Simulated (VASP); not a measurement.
# MgS (Imm2) in VASP: single point with PBEsol

Aim: the single point of MgS with PBEsol.

All numbers are computed with VASP 6.6.1; they aren't measurements. Logs are shortened: lines on timing, memory, paths and dates and some standing lists are left out, and cuts for length are marked.

### 1 The cell of the first run

The typed cell holds 4 atoms: a = 3.999 Å, b = 5.655 Å, c = 3.993 Å, α = 90.00°, β = 90.00°, γ = 90.00°.

### 2 Single point, PBEsol

Input file INCAR:

```
SYSTEM = MgS
PREC = Accurate ; ENCUT = 600
EDIFF = 1E-6 ; ISMEAR = 0
SIGMA = 0.1 ; LREAL = .FALSE.
LASPH = .TRUE. ; NELM = 120
ALGO = Normal ; ISIF = 2
LWAVE = .FALSE. ; LCHARG = .TRUE.
GGA = PS ; LELF = .TRUE.
LVHAR = .TRUE. ; NBANDS = 16
GGA_COMPAT = .FALSE.
```

Input file KPOINTS:

```
regular mesh
0
G
  4 4 4
  0 0 0
```

Input file POSCAR:

```
MgS
1.0
    3.9990006085      0.0000000000      0.0000000000
    0.0000000000      5.6554408965      0.0000000000
    0.0000000000      0.0000000000      3.9933141246
Mg S
2 2
Direct
    0.0000000000      0.0000000000      0.0000000000
    0.5000000000      0.5000000000      0.5000000000
    0.0000000000      0.2500000000      0.5000000000
    0.5000000000      0.7500000000      0.0000000000
```

Potentials or basis: VASP PAW PBE potentials, release 64 (Mg, S).

Launch:

```bash
$ cat potpaw_PBE.64/Mg/POTCAR potpaw_PBE.64/S/POTCAR > POTCAR
$ mpirun -np 1 vasp_std > vasp.out
```

OUTCAR:

```text
SYSTEM = MgS
   PREC = Accurate
   ENCUT = 600
   EDIFF = 1E-6
   ISMEAR = 0
   LREAL = .FALSE.
   LASPH = .TRUE.
   NELM = 120
   ISIF = 2
   GGA = PS

 ion  position               nearest neighbor table
   1  0.000  0.000  0.000-   3 2.45   3 2.45   4 2.45   4 2.45
   2  0.500  0.500  0.500-   4 2.45   4 2.45   3 2.45   3 2.45
   3  0.000  0.250  0.500-   1 2.45   1 2.45   2 2.45   2 2.45
   4  0.500  0.750  0.000-   2 2.45   2 2.45   1 2.45   1 2.45

  LATTYP: Found a simple orthorhombic cell.
 ALAT       =     3.9933141246
 B/A-ratio  =     1.0014240011
 C/A-ratio  =     1.4162274041

  Lattice vectors:

 A1 = (   0.0000000000,   0.0000000000,   3.9933141246)
 A2 = (   3.9990006085,   0.0000000000,   0.0000000000)
 A3 = (   0.0000000000,   5.6554408965,   0.0000000000)

Analysis of symmetry for initial positions (statically):
=====================================================================
 Subroutine PRICEL returns following result:

  LATTYP: Found a body centered orthorhombic cell.
 ALAT       =     3.9933141246
 B/A-ratio  =     1.0014240011
 C/A-ratio  =     1.4162274041

  Lattice vectors:

 A1 = (  -1.9995003042,  -2.8277204482,  -1.9966570623)
 A2 = (   1.9995003042,  -2.8277204483,   1.9966570623)
 A3 = (  -1.9995003042,   2.8277204483,   1.9966570623)

   2 primitive cells build up your supercell.

 Routine SETGRP: Setting up the symmetry group for a
 simple orthorhombic supercell.

 Subroutine GETGRP returns: Found  4 space group operations
 (whereof  4 operations were pure point group operations)
 out of a pool of  8 trial point group operations.

The static configuration has the point symmetry C_2v.

Analysis of symmetry for dynamics (positions and initial velocities):
=====================================================================
 Subroutine PRICEL returns following result:

  LATTYP: Found a body centered orthorhombic cell.
 ALAT       =     3.9933141246
 B/A-ratio  =     1.0014240011
 C/A-ratio  =     1.4162274041

  Lattice vectors:

 A1 = (  -1.9995003042,  -2.8277204482,  -1.9966570623)
 A2 = (   1.9995003042,  -2.8277204483,   1.9966570623)
 A3 = (  -1.9995003042,   2.8277204483,   1.9966570623)

   2 primitive cells build up your supercell.

 Routine SETGRP: Setting up the symmetry group for a
 simple orthorhombic supercell.

 Subroutine GETGRP returns: Found  4 space group operations
 (whereof  4 operations were pure point group operations)
 out of a pool of  8 trial point group operations.

The dynamic configuration has the point symmetry C_2v.

 Subroutine INISYM returns: Found  4 space group operations
 (whereof  4 operations are pure point group operations),
 and found     2 'primitive' translations

----------------------------------------------------------------------------------------

                                     Primitive cell

  volume of cell :      45.1566

  direct lattice vectors                    reciprocal lattice vectors
    -1.999500304 -2.827720448 -1.996657062    -0.250062478 -0.176820874  0.000000000
     1.999500304 -2.827720448  1.996657062    -0.000000000 -0.176820874  0.250418567
    -1.999500304  2.827720448  1.996657062    -0.250062478  0.000000000  0.250418567

  length of vectors
     3.997579746  3.997579746  3.997579746     0.306262737  0.306553552  0.353893630

  position of ions in fractional coordinates (direct lattice)
     0.000000000  0.000000000  0.000000000
     0.750000000  0.250000000  0.500000000

  ion indices of the primitive-cell ions
   primitive index   ion index
                 1           1
                 2           3

----------------------------------------------------------------------------------------

 KPOINTS: regular mesh

Automatic generation of k-mesh.
 Grid dimensions read from file:
 generate k-points for:    4    4    4

 Generating k-lattice:

  Cartesian coordinates                     Fractional coordinates (reciprocal lattice)
     0.062515619  0.000000000  0.000000000     0.250000000  0.000000000  0.000000000
     0.000000000  0.044205218  0.000000000     0.000000000  0.250000000  0.000000000
     0.000000000  0.000000000  0.062604642     0.000000000  0.000000000  0.250000000

  Length of vectors
     0.062515619  0.044205218  0.062604642

  Shift w.r.t. Gamma in fractional coordinates (k-lattice)
     0.000000000  0.000000000  0.000000000

 Subroutine IBZKPT returns following result:
 ===========================================

 Found     27 irreducible k-points:

 Following reciprocal coordinates:
            Coordinates               Weight
  0.000000  0.000000  0.000000      1.000000
  0.250000  0.000000  0.000000      2.000000
  0.500000  0.000000  0.000000      1.000000
  0.000000  0.250000  0.000000      2.000000
  0.250000  0.250000  0.000000      4.000000
  0.500000  0.250000  0.000000      2.000000
[... 16 lines left out ...]
  0.250000  0.250000  0.500000      4.000000
  0.500000  0.250000  0.500000      2.000000
 [... further k-points ...]
   k-points           NKPTS =     27   k-points in BZ     NKDIM =     27   number of bands    NBANDS=     16
   number of dos      NEDOS =    301   number of ions     NIONS =      4
   total plane-waves  NPLWV =  49152
   dimension x,y,z NGX =    32 NGY =   48 NGZ =   32
   dimension x,y,z NGXF=    64 NGYF=   96 NGZF=   64
   ions per type =               2   2
   NGX,Y,Z   is equivalent  to a cutoff of  13.30, 14.11, 13.32 a.u.
   NGXF,Y,Z  is equivalent  to a cutoff of  26.61, 28.22, 26.64 a.u.
 SYSTEM =  MgS
   PREC   = accura    normal or accurate (medium, high low for compatibility)
   ISTART =      0    job   : 0-new  1-cont  2-samecut
   ICHARG =      2    charge: 1-file 2-atom 10-const
   ISPIN  =      1    spin polarized calculation?
   LNONCOLLINEAR =      F non collinear calculations
   LSORBIT =      F    spin-orbit coupling
   LASPH  =      T    aspherical Exc in radial PAW
   ENCUT  =  600.0 eV  44.10 Ry    6.64 a.u.   7.99 11.30  7.98*2*pi/ulx,y,z
   NELM   =    120;   NELMIN=  2; NELMDL= -5     # of ELM steps
   EDIFF  = 0.1E-05   stopping-criterion for ELM
   LREAL  =      F    real-space projection
   EDIFFG = 0.1E-04   stopping-criterion for IOM
   NSW    =      0    number of steps for IOM
   IBRION =     -1    ionic relax: 0-MD 1-quasi-New 2-CG
   NFREE  =      0    steps in history (QN), initial steepest desc. (CG)
   ISIF   =      2    stress and relaxation
   ISYM   =      2    0-nonsym 1-usesym 2-fastsym
   POTIM  = 0.5000    time-step for ionic-motion
   TEBEG  =    0.0;   TEEND  =   0.0 temperature during run
   PSTRESS=    0.0 pullay stress
   NELECT =      16.0000    total number of electrons
   NUPDOWN=      -1.0000    fix difference up-down
   EMIN   =  10.00;   EMAX   =-10.00  energy-range for DOS
   EFERMI =   0.00;   METHOD = LEGACY
   ISMEAR =     0;   SIGMA  =   0.10  broadening in eV -4-tet -1-fermi 0-gaus
   EFERMI_NEDOS =   21; number of points for ismear=-14 and -15
   IALGO  =     38    algorithm
   IMIX   =      4    mixing-type and parameters
     AMIX     =   0.40;   BMIX     =  1.00
     AMIX_MAG =   1.60;   BMIX_MAG =  1.00
  volume/ion in A,a.u.               =      22.58       152.37
  Fermi-wavevector in a.u.,A,eV,Ry     =   0.919456  1.737520 11.502360  0.845400
  Thomas-Fermi vector in A             =   2.044652
   LORBIT       =      0    0 simple, 1 ext, 2 COOP (PROOUT), +10 PAW based schemes
   GGA     = PS    functional components
   LHFCALC =     F    Hartree Fock is set to
   AEXX    =    0.0000 exact exchange contribution
   IVDW    =     0    specifies the selected vdW correction
   LEPSILON=     F    determine dielectric tensor
   LRPA    =     F    only Hartree local field effects (RPA)
 non-spin polarized calculation
 Gauss-broadening in eV      SIGMA  =   0.10
  energy-cutoff  :      600.00
  volume of cell :       90.31
 maximum number of plane-waves:      3080
 NGX is ok and might be reduce to    32

 number of electron      16.0000001 magnetization

 Free energy of the ion-electron system (eV)
  ---------------------------------------------------
  ext. energy  EPLUGINS =         0.00000000
  ---------------------------------------------------
  free energy    TOTEN  =       -17.82534444 eV

  energy without entropy =      -17.82534444  energy(sigma->0) =      -17.82534444

 E-fermi :   1.4964     XC(G=0):  -8.5938

 val. band max:        1.0386391924   @ k =   0.0000   0.0000   0.0000
 cond. band min:       4.3533014320   @ k =   0.0000   0.0000   0.0000
 fundamental gap:      3.3146622396
 Fermi energy:         1.4964472967

 k-point     1 :       0.0000    0.0000    0.0000
  band No.  band energies     occupation
      1     -10.2494      2.00000
      2      -9.3228      2.00000
      3      -1.8340      2.00000
      4      -0.0220      2.00000
      5      -0.0125      2.00000
      6       1.0338      2.00000
[... 8 lines left out ...]
     15      11.8209      0.00000
     16      11.8328      0.00000

 k-point     2 :       0.2500    0.0000    0.0000
  band No.  band energies     occupation
      1     -10.0226      2.00000
      2      -9.3365      2.00000
      3      -1.4958      2.00000
      4      -0.8947      2.00000
      5      -0.2999      2.00000
      6       0.2114      2.00000
[... 8 lines left out ...]
     15      10.4349      0.00000
     16      10.5450      0.00000

 k-point     3 :       0.5000    0.0000    0.0000
  band No.  band energies     occupation
      1      -9.5685      2.00000
      2      -9.5685      2.00000
      3      -1.4429      2.00000
      4      -1.4429      2.00000
      5      -0.3986      2.00000
      6      -0.3986      2.00000
[... 8 lines left out ...]
     15       9.6843      0.00000
     16       9.6843      0.00000
[... 362 lines left out ...]
 k-point    23 :       0.2500    0.2500    0.5000
  band No.  band energies     occupation
      1      -9.4409      2.00000
      2      -9.4409      2.00000
      3      -1.6689      2.00000
      4      -1.6689      2.00000
      5      -0.3145      2.00000
      6      -0.3145      2.00000
[... 8 lines left out ...]
     15      10.2633      0.00000
     16      10.2633      0.00000

 k-point    24 :       0.5000    0.2500    0.5000
  band No.  band energies     occupation
      1      -9.3170      2.00000
      2      -9.3170      2.00000
      3      -1.6471      2.00000
      4      -1.6471      2.00000
      5      -0.3583      2.00000
      6      -0.3583      2.00000
[... 8 lines left out ...]
     15      11.1225      0.00000
     16      11.1225      0.00000

 [... further k-points ...]

------------------------ aborting loop because EDIFF is reached ----------------------------------------

  FORCE on cell =-STRESS in cart. coord.  units (eV):
  Direction    XX          YY          ZZ          XY          YZ          ZX
  --------------------------------------------------------------------------------------
  -------------------------------------------------------------------------------------
  Total       -0.0486176     -0.0970926      0.0361688      0.0000000      0.0000000      0.0000000
  in kB       -0.8624881     -1.7224452      0.6416431      0.0000000      0.0000000      0.0000000
  external PRESSURE =      -0.6477634 kB  Pullay stress =       0.0000000 kB

 VOLUME and BASIS-vectors are now :
 -----------------------------------------------------------------------------
  energy-cutoff  :      600.00
  volume of cell :       90.31
      direct lattice vectors                 reciprocal lattice vectors
     3.999000608  0.000000000  0.000000000     0.250062478  0.000000000  0.000000000
     0.000000000  5.655440897  0.000000000     0.000000000  0.176820874  0.000000000
     0.000000000  0.000000000  3.993314125     0.000000000  0.000000000  0.250418567

 POSITION                                       TOTAL-FORCE (eV/Angst)
 -----------------------------------------------------------------------------------
      0.00000      0.00000      0.00000        -0.000000     -0.008765     -0.000000
      1.99950      2.82772      1.99666        -0.000000     -0.008765     -0.000000
      0.00000      1.41386      1.99666         0.000000      0.008765     -0.000000
      1.99950      4.24158      0.00000         0.000000      0.008765      0.000000
 -----------------------------------------------------------------------------------
    total drift:                                0.000000      0.000052     -0.000000

  FREE ENERGIE OF THE ION-ELECTRON SYSTEM (eV)
  ---------------------------------------------------
  free  energy   TOTEN  =       -17.8253444374 eV

  energy  without entropy=      -17.8253444374  energy(sigma->0) =      -17.82534444
```

Run time: 64 s. Hardware: 1 thread of Intel Xeon 8481C, shared host; peak memory 0.23 GiB.

What came out:

- Free energy: -17.8253 eV
- Pressure: -0.1 GPa
- Largest force: 0.009 eV/Å
- Band gap on the k mesh: 3.31 eV

Forces on the atoms (eV/Å):
```
Mg   0.000 -0.009  0.000
Mg   0.000 -0.009  0.000
S    0.000  0.009  0.000
S    0.000  0.009  0.000
```

Stress tensor (GPa, compression positive):
```
-0.09  0.00  0.00
 0.00 -0.17  0.00
 0.00  0.00  0.06
```

Levels at points of the mesh, in eV from the valence-band top:
| k point | band 4 | band 5 | band 6 | band 7 | band 8 | band 9 | band 10 | band 11 | band 12 | band 13 |
| --- | --- | --- | --- | --- | --- | --- | --- | --- | --- | --- |
| (0.00, 0.00, 0.00) | -1.06 | -1.05 | 0.00 | 0.00 | 0.00 | 3.31 | 3.70 | 5.55 | 7.87 | 7.88 |
| (0.50, 0.00, 0.00) | -2.48 | -1.44 | -1.44 | -0.35 | -0.35 | 6.28 | 6.28 | 6.70 | 6.70 | 7.89 |
| (0.00, 0.50, 0.00) | -1.79 | -0.59 | -0.59 | -0.58 | -0.58 | 5.02 | 5.02 | 6.44 | 6.44 | 8.30 |
| (0.50, 0.50, 0.00) | -3.21 | -0.34 | -0.34 | -0.33 | -0.33 | 5.01 | 5.01 | 7.54 | 7.54 | 7.55 |
| (0.00, 0.00, 0.50) | -2.48 | -1.43 | -1.43 | -0.36 | -0.36 | 6.27 | 6.27 | 6.70 | 6.70 | 7.89 |
| (0.50, 0.00, 0.50) | -2.87 | -1.06 | -1.06 | -1.06 | -1.06 | 3.70 | 3.70 | 5.54 | 5.54 | 11.07 |
| (0.00, 0.50, 0.50) | -3.20 | -0.34 | -0.34 | -0.34 | -0.34 | 5.00 | 5.00 | 7.54 | 7.54 | 7.54 |
| (0.50, 0.50, 0.50) | -2.33 | -1.89 | -1.89 | -1.37 | -1.37 | 5.38 | 5.38 | 7.90 | 7.90 | 8.07 |

Caveat: the PAW data sets were made with another functional, which shifts forces and pressure a little. A k mesh can miss the band edges.
